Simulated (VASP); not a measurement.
# Ti16SO31 (a cell with a defect) in VASP: electric field gradients with PBE

Aim: the electric field gradients of Ti16SO31 (a cell with a defect) with PBE.

Everything below comes from runs of VASP 6.6.1. Logs are shortened: lines on timing, memory, paths and dates and some standing lists are left out, and cuts for length are marked.

### 1 The cell of the first run

The cell holds a defect, 48 atoms: a = 10.679 Å, b = 7.493 Å, c = 10.528 Å, α = 70.39°, β = 41.37°, γ = 68.23°.

### 2 Electric field gradients, PBE

INCAR reads:

```
SYSTEM = Ti16SO31
PREC     = Accurate       ! precision mode
ENCUT    = 520            ! plane-wave cutoff, eV
EDIFF    = 1E-8           ! SCF threshold, eV
ISMEAR   = -1             ! smearing method
SIGMA    = 0.01           ! smearing width, eV
LREAL    = Auto         
LASPH    = .True.         ! aspherical terms in the spheres
NELM     = 80             ! most SCF steps
ALGO     = Normal         ! electronic algorithm
ISIF     = 2              ! what is computed and relaxed
LWAVE    = .False.        ! write WAVECAR
LCHARG   = .False.        ! write CHGCAR
GGA      = PE             ! functional
LEFG     = .True.       
NBANDS   = 222            ! bands
LUSENCCL = .False.
```

KPOINTS reads:

```
Automatic mesh
0
Gamma
  3 3 3
  0 0 0
```

POSCAR reads:

```
Ti16SO31
1.0
    0.0000000000      9.1850000000      5.4470000000
    5.1450000000      0.0000000000      5.4470000000
    5.1450000000      9.1850000000      0.0000000000
Ti S O
16 1 31
Direct
    0.4435000000      0.4435000000      0.6835000000
    0.9435000000      0.9435000000      0.1835000000
    0.9295000000      0.1835000000      0.4435000000
    0.4295000000      0.6835000000      0.9435000000
    0.1835000000      0.4295000000      0.4435000000
    0.6835000000      0.9295000000      0.9435000000
    0.4435000000      0.9435000000      0.4295000000
    0.9435000000      0.4435000000      0.9295000000
    0.0565000000      0.0565000000      0.8165000000
    0.5565000000      0.5565000000      0.3165000000
    0.5705000000      0.3165000000      0.0565000000
    0.0705000000      0.8165000000      0.5565000000
    0.3165000000      0.0705000000      0.0565000000
    0.8165000000      0.5705000000      0.5565000000
    0.0565000000      0.5565000000      0.0705000000
    0.5565000000      0.0565000000      0.5705000000
    0.3300000000      0.5650000000      0.9000000000
    0.8300000000      0.0650000000      0.4000000000
    0.7050000000      0.4000000000      0.5650000000
    0.2050000000      0.9000000000      0.0650000000
    0.4000000000      0.2050000000      0.3300000000
    0.9000000000      0.7050000000      0.8300000000
    0.5650000000      0.8300000000      0.2050000000
    0.0650000000      0.3300000000      0.7050000000
    0.1700000000      0.9350000000      0.6000000000
    0.6700000000      0.4350000000      0.1000000000
    0.7950000000      0.1000000000      0.9350000000
    0.2950000000      0.6000000000      0.4350000000
    0.1000000000      0.2950000000      0.1700000000
    0.6000000000      0.7950000000      0.6700000000
    0.9350000000      0.6700000000      0.2950000000
    0.4350000000      0.1700000000      0.7950000000
    0.0175000000      0.8275000000      0.9925000000
    0.5175000000      0.3275000000      0.4925000000
    0.1625000000      0.9925000000      0.3275000000
    0.6625000000      0.4925000000      0.8275000000
    0.4925000000      0.1625000000      0.0175000000
    0.9925000000      0.6625000000      0.5175000000
    0.3275000000      0.0175000000      0.6625000000
    0.8275000000      0.5175000000      0.1625000000
    0.4825000000      0.6725000000      0.5075000000
    0.9825000000      0.1725000000      0.0075000000
    0.3375000000      0.5075000000      0.1725000000
    0.8375000000      0.0075000000      0.6725000000
    0.0075000000      0.3375000000      0.4825000000
    0.5075000000      0.8375000000      0.9825000000
    0.1725000000      0.4825000000      0.8375000000
    0.6725000000      0.9825000000      0.3375000000
```

Potentials or basis: VASP PAW PBE potentials, release 64 (Ti_sv, S, O).

On the command line:

```sh
cat potpaw_PBE.64/Ti_sv/POTCAR potpaw_PBE.64/S/POTCAR potpaw_PBE.64/O/POTCAR > POTCAR
mpirun -np 1 vasp_std > vasp.out
```

OUTCAR:

```text
SYSTEM = Ti16SO31
   PREC = Accurate
   ENCUT = 520
   EDIFF = 1E-8
   ISMEAR = -1
   LREAL = Auto
   LASPH = .True.
   NELM = 80
   ISIF = 2
   GGA = PE

 ion  position               nearest neighbor table
   1  0.444  0.444  0.684-  34 1.92  47 1.93  41 1.95  19 1.96  17 1.98  32 1.99
   2  0.944  0.944  0.184-  33 1.92  48 1.93  42 1.95  20 1.96  18 1.98  31 1.99
   3  0.929  0.184  0.444-  35 1.92  45 1.93  44 1.95  18 1.96  19 1.98  29 1.99
   4  0.429  0.684  0.944-  36 1.92  46 1.93  43 1.95  17 1.96  20 1.98  30 1.99
   5  0.184  0.429  0.444-  38 1.92  43 1.93  45 1.95  24 1.96  21 1.98  28 1.99
   6  0.684  0.929  0.944-  37 1.92  44 1.93  46 1.95  23 1.96  22 1.98  27 1.99
[... 8 lines left out ...]
  15  0.056  0.556  0.071-  47 1.92  33 1.93  40 1.95  29 1.96  31 1.98  17 1.99
  16  0.556  0.056  0.571-  48 1.92  34 1.93  39 1.95  30 1.96  32 1.98  18 1.99
  17  0.330  0.565  0.900-   4 1.96   1 1.98  15 1.99
[... 29 lines left out ...]
  47  0.172  0.483  0.837-  15 1.92   1 1.93   8 1.95
  48  0.672  0.983  0.337-  16 1.92   2 1.93   7 1.95

  LATTYP: Found a face centered orthorhombic cell.
 ALAT       =    10.2900000000
 B/A-ratio  =     1.0586977648
 C/A-ratio  =     1.7852283771

  Lattice vectors:

 A1 = (  -0.0000000000,   9.1850000000,   5.4470000000)
 A2 = (  -5.1450000000,   9.1850000000,   0.0000000000)
 A3 = (  -5.1450000000,   0.0000000000,   5.4470000000)

Analysis of symmetry for initial positions (statically):
=====================================================================
 Subroutine PRICEL returns:
 Original cell was already a primitive cell.

 Routine SETGRP: Setting up the symmetry group for a
 face centered orthorhombic supercell.

 Subroutine GETGRP returns: Found  1 space group operations
 (whereof  1 operations were pure point group operations)
 out of a pool of  8 trial point group operations.

The static configuration has the point symmetry C_1 .

Analysis of symmetry for dynamics (positions and initial velocities):
=====================================================================
 Subroutine PRICEL returns:
 Original cell was already a primitive cell.

 Routine SETGRP: Setting up the symmetry group for a
 face centered orthorhombic supercell.

 Subroutine GETGRP returns: Found  1 space group operations
 (whereof  1 operations were pure point group operations)
 out of a pool of  8 trial point group operations.

The dynamic configuration has the point symmetry C_1 .

 Subroutine INISYM returns: Found  1 space group operations
 (whereof  1 operations are pure point group operations),
 and found     1 'primitive' translations

----------------------------------------------------------------------------------------

                                     Primitive cell

  volume of cell :     514.8159

  direct lattice vectors                    reciprocal lattice vectors
     0.000000000  9.185000000  5.447000000    -0.097181730  0.054436581  0.091793648
     5.145000000  0.000000000  5.447000000     0.097181730 -0.054436581  0.091793648
     5.145000000  9.185000000  0.000000000     0.097181730  0.054436581 -0.091793648

  length of vectors
    10.678671921  7.492718732 10.527832161     0.144338851  0.144338851  0.144338851

  position of ions in fractional coordinates (direct lattice)
     0.443500000  0.443500000  0.683500000
     0.943500000  0.943500000  0.183500000
     0.929500000  0.183500000  0.443500000
     0.429500000  0.683500000  0.943500000
     0.183500000  0.429500000  0.443500000
     0.683500000  0.929500000  0.943500000
[... 40 lines left out ...]
     0.172500000  0.482500000  0.837500000
     0.672500000  0.982500000  0.337500000
[... 117 lines left out ...]
   NFREE  =      0    steps in history (QN), initial steepest desc. (CG)
   ISIF   =      2    stress and relaxation
   ISYM   =      2    0-nonsym 1-usesym 2-fastsym
   POTIM  = 0.5000    time-step for ionic-motion
   TEBEG  =    0.0;   TEEND  =   0.0 temperature during run
   PSTRESS=    0.0 pullay stress
   NELECT =     384.0000    total number of electrons
   NUPDOWN=      -1.0000    fix difference up-down
   EMIN   =  10.00;   EMAX   =-10.00  energy-range for DOS
   EFERMI =   0.00;   METHOD = LEGACY
   ISMEAR =    -1;   SIGMA  =   0.01  broadening in eV -4-tet -1-fermi 0-gaus
   EFERMI_NEDOS =   21; number of points for ismear=-14 and -15
   IALGO  =     38    algorithm
   IMIX   =      4    mixing-type and parameters
     AMIX     =   0.40;   BMIX     =  1.00
     AMIX_MAG =   1.60;   BMIX_MAG =  1.00
  volume/ion in A,a.u.               =      10.73        72.38
  Fermi-wavevector in a.u.,A,eV,Ry     =   1.484686  2.805650 29.991219  2.204292
  Thomas-Fermi vector in A             =   2.598192
   LORBIT       =      0    0 simple, 1 ext, 2 COOP (PROOUT), +10 PAW based schemes
   GGA     = PE    functional components
   LHFCALC =     F    Hartree Fock is set to
   AEXX    =    0.0000 exact exchange contribution
   IVDW    =     0    specifies the selected vdW correction
   LEPSILON=     F    determine dielectric tensor
   LRPA    =     F    only Hartree local field effects (RPA)
 non-spin polarized calculation
  energy-cutoff  :      520.00
  volume of cell :      514.82
 maximum number of plane-waves:     13888
   NGX = 39   NGY = 27   NGZ = 39

 number of electron     383.9999976 magnetization

 Free energy of the ion-electron system (eV)
  ---------------------------------------------------
  ext. energy  EPLUGINS =         0.00000000
  ---------------------------------------------------
  free energy    TOTEN  =      -420.34614665 eV

  energy without entropy =     -420.34614665  energy(sigma->0) =     -420.34614665

 E-fermi :   4.6761     XC(G=0): -11.2321

 val. band max:        4.3965255283   @ k =   0.0000   0.0000   0.0000
 cond. band min:       6.3884617704   @ k =   0.0000   0.0000   0.0000
 fundamental gap:      1.9919362421
 Fermi energy:         4.6761042417

 k-point     1 :       0.0000    0.0000    0.0000
  band No.  band energies     occupation
      1     -52.1680      2.00000
      2     -52.1591      2.00000
      3     -52.1508      2.00000
      4     -52.1464      2.00000
      5     -52.1377      2.00000
      6     -52.1346      2.00000
[... 2887 lines left out ...]
    203       7.3357      0.00000
    204       7.3570      0.00000
 [bands above 204 left out]

------------------------ aborting loop because EDIFF is reached ----------------------------------------

  FORCE on cell =-STRESS in cart. coord.  units (eV):
  Direction    XX          YY          ZZ          XY          YZ          ZX
  --------------------------------------------------------------------------------------
  -------------------------------------------------------------------------------------
  Total       48.7104529     37.6816402     36.7501123      9.8575318     15.6761597      0.7495992
  in kB      151.5935903    117.2704172    114.3713749     30.6779869     48.7863528      2.3328552
  external PRESSURE =     127.7451275 kB  Pullay stress =       0.0000000 kB

 VOLUME and BASIS-vectors are now :
 -----------------------------------------------------------------------------
  energy-cutoff  :      520.00
  volume of cell :      514.82
      direct lattice vectors                 reciprocal lattice vectors
     0.000000000  9.185000000  5.447000000    -0.097181730  0.054436581  0.091793648
     5.145000000  0.000000000  5.447000000     0.097181730 -0.054436581  0.091793648
     5.145000000  9.185000000  0.000000000     0.097181730  0.054436581 -0.091793648

 POSITION                                       TOTAL-FORCE (eV/Angst)
 -----------------------------------------------------------------------------------
      5.79842     10.35150      4.83149        -6.659276     -3.388543     -0.155870
      5.79842     10.35150     10.27849         0.589941      0.704174      0.313763
      3.22592     12.61100      6.06251         0.374141     -0.676261     -0.381693
      8.37092     12.61100      6.06251         4.266437      5.706690      5.283178
      4.49158      5.75900      3.33901        -0.331964      0.783513     -0.326209
      9.63658     14.94400      8.78601        -0.442721      0.679692     -0.458694
[... 40 lines left out ...]
      6.79140      9.27685      3.56779        -0.393403     -0.853368     -0.525630
      6.79140      9.27685      9.01479        -0.145757     -0.386300     -0.285457
 -----------------------------------------------------------------------------------
    total drift:                                0.000073      0.001003     -0.001728

  FREE ENERGIE OF THE ION-ELECTRON SYSTEM (eV)
  ---------------------------------------------------
  free  energy   TOTEN  =      -420.3461466509 eV

  energy  without entropy=     -420.3461466509  energy(sigma->0) =     -420.34614665

 Electric field gradients (V/A^2)
---------------------------------------------------------------------
 ion       V_xx      V_yy      V_zz      V_xy      V_xz      V_yz
---------------------------------------------------------------------
   1     -23.955    -0.645    24.600   -33.201    -2.459    -9.650
   2      -4.400    -0.701     5.102    -4.201     5.924    -7.734
   3      -4.699    -0.776     5.475     4.580    -5.779    -7.598
   4       6.358    -7.674     1.316   -11.350   -22.538   -33.858
   5      -4.899    -0.767     5.666     4.672     5.346     7.049
   6      -4.077    -0.878     4.955     4.458     5.579     6.552
[... 40 lines left out ...]
  47      -5.968     6.596    -0.628    -0.303    -6.556    15.889
  48      -2.295     0.973     1.322    -4.782   -11.257    12.499
---------------------------------------------------------------------

 Electric field gradients after diagonalization (V/A^2)
 (convention: |V_zz| > |V_xx| > |V_yy|)
----------------------------------------------------------------------
 ion       V_xx      V_yy      V_zz     asymmetry (V_yy - V_xx)/ V_zz
----------------------------------------------------------------------
   1      30.678    17.605   -48.283       0.271
   2      -7.364    -6.056    13.419       0.097
   3      -7.816    -5.716    13.531       0.155
   4      35.191    12.484   -47.676       0.476
   5      -8.007    -4.961    12.968       0.235
   6      -7.348    -4.952    12.300       0.195
[... 40 lines left out ...]
  47     -15.901    -4.119    20.019       0.589
  48     -14.159    -5.547    19.706       0.437
----------------------------------------------------------------------

           NMR quadrupolar parameters

 Cq : quadrupolar parameter    Cq=e*Q*V_zz/h
 eta: asymmetry parameters     (V_yy - V_xx)/ V_zz
 Q  : nuclear electric quadrupole moment in mb (millibarn)
----------------------------------------------------------------------
 ion       Cq(MHz)       eta       Q (mb)
----------------------------------------------------------------------
   1      -0.117       0.271       1.000
   2       0.032       0.097       1.000
   3       0.033       0.155       1.000
   4      -0.115       0.476       1.000
   5       0.031       0.235       1.000
   6       0.030       0.195       1.000
[... 40 lines left out ...]
  47       0.048       0.589       1.000
  48       0.048       0.437       1.000
----------------------------------------------------------------------
```

Run time: 14 min. Hardware: 1 × NVIDIA H100 80GB with 1 thread of AMD EPYC 7R13 (Zen 3), shared host; peak memory 2.3 GiB.

What came out:

- Free energy: -420.3461 eV
- Pressure: 12.8 GPa
- Largest force: 8.870 eV/Å
- Band gap on the k mesh: 1.99 eV
- Largest electric field gradient by atom: Ti -48.3, +13.4, +13.5, -47.7, +13.0, +12.3, +14.6, +12.9, +13.2, +14.8, -25.3, +13.7 (each value once); S +58.9; O +22.6, +21.9, -20.9, +22.7, +22.9, +22.8, +22.5, +25.0, +23.1, +20.2, +18.8, +20.1, +19.3, +18.2, +18.0, +19.4, +19.1, +17.5, +19.7, +19.5, +17.2, +20.0 (each value once) V/Å²

Forces on the atoms (eV/Å):
```
Ti  -6.659 -3.389 -0.156
Ti   0.590  0.704  0.314
Ti   0.374 -0.676 -0.382
Ti   4.266  5.707  5.283
Ti  -0.332  0.784 -0.326
Ti  -0.443  0.680 -0.459
Ti  -0.471 -0.726  0.305
Ti  -0.168 -0.615  0.299
Ti  -0.309 -0.818 -0.243
Ti  -0.436 -0.495 -0.334
Ti  -0.374  0.912  0.338
Ti  -0.377  0.747  0.302
Ti   0.054 -0.593  0.211
Ti   0.251 -0.632  0.447
Ti   3.720 -3.155 -6.548
Ti   0.532  0.621 -0.104
S   -0.050  1.958  1.166
O   -0.135 -0.066 -0.078
O   -0.162  0.213  0.218
O    0.052 -0.067  0.041
O    0.126 -0.112  0.110
O    0.110 -0.091  0.116
O    0.147  0.068 -0.061
O    0.077  0.072 -0.107
O    0.135  0.095  0.090
O    0.042 -0.016  0.050
O    0.131 -0.070 -0.071
O    0.133 -0.149 -0.135
O   -0.133  0.195 -0.243
O   -0.162  0.064  0.096
O   -0.017 -0.042  0.090
O   -0.192  0.024 -0.084
O   -0.034 -0.471  0.341
O   -0.634 -0.738  0.175
O   -0.084  0.363 -0.288
O   -0.233  0.431 -0.267
O    0.205 -0.445 -0.226
O    0.101 -0.404 -0.303
O    0.110  0.430  0.208
O    0.082 -0.073 -0.140
O    0.186  0.272 -0.109
O    0.073  0.398 -0.305
O    0.134 -0.298  0.208
O    0.098 -0.411  0.322
O   -0.107  0.374  0.294
O    0.319  0.683  0.755
O   -0.393 -0.853 -0.526
O   -0.146 -0.386 -0.285
```

Stress tensor (GPa, compression positive):
```
15.16  3.07  0.23
 3.07 11.73  4.88
 0.23  4.88 11.44
```

Levels at points of the mesh, in eV from the valence-band top:
| k point | band 188 | band 189 | band 190 | band 191 | band 192 | band 193 | band 194 | band 195 | band 196 | band 197 |
| --- | --- | --- | --- | --- | --- | --- | --- | --- | --- | --- |
| (0.00, 0.00, 0.00) | -0.39 | -0.32 | -0.31 | -0.27 | 0.00 | 1.99 | 2.56 | 2.63 | 2.70 | 2.77 |

Electric field gradients, principal values (V/Å²):
```
 atom    least   middle  greatest (by size)
 1 Ti   17.605   30.678             -48.283
 2 Ti   -6.056   -7.364              13.419
 3 Ti   -5.716   -7.816              13.531
 4 Ti   12.484   35.191             -47.676
 5 Ti   -4.961   -8.007              12.968
 6 Ti   -4.952   -7.348              12.300
 7 Ti   -5.768   -7.701              13.469
 8 Ti   -5.479   -9.076              14.555
 9 Ti   -5.187   -8.210              13.397
10 Ti   -5.339   -7.519              12.858
11 Ti   -5.440   -8.025              13.465
12 Ti   -4.934   -8.249              13.183
13 Ti   -5.924   -8.828              14.753
14 Ti   -5.313   -7.625              12.938
15 Ti   11.116   14.172             -25.288
16 Ti   -5.533   -8.150              13.683
 17 S  -20.063  -38.818              58.880
 18 O   -3.673  -18.937              22.610
 19 O   -2.411  -19.473              21.884
 20 O    2.196   18.727             -20.923
 21 O   -3.521  -19.218              22.739
 22 O   -3.570  -19.324              22.894
 23 O   -3.540  -19.076              22.616
 24 O   -3.543  -19.357              22.899
 25 O   -3.802  -18.998              22.801
 26 O   -2.920  -19.024              21.943
 27 O   -4.025  -18.750              22.775
 28 O   -3.557  -18.929              22.486
 29 O   -5.737  -19.293              25.030
 30 O   -3.704  -19.434              23.138
 31 O   -3.947  -18.936              22.882
 32 O   -1.057  -19.167              20.224
 33 O   -8.070  -10.762              18.833
 34 O   -7.650  -12.467              20.118
 35 O   -5.832  -13.504              19.336
 36 O   -4.451  -13.792              18.243
 37 O   -3.729  -14.313              18.042
 38 O   -5.818  -13.611              19.429
 39 O   -5.998  -13.100              19.098
 40 O   -7.775  -11.375              19.150
 41 O   -3.095  -14.427              17.522
 42 O   -5.802  -13.601              19.403
 43 O   -6.355  -13.382              19.737
 44 O   -5.737  -13.747              19.484
 45 O   -5.592  -13.819              19.411
 46 O   -5.441  -11.783              17.224
 47 O   -4.119  -15.901              20.019
 48 O   -5.547  -14.159              19.706
```

Caveat: without QUAD_EFG the Cq values of the log hold for a quadrupole moment of 1 mb, not for the nuclei.
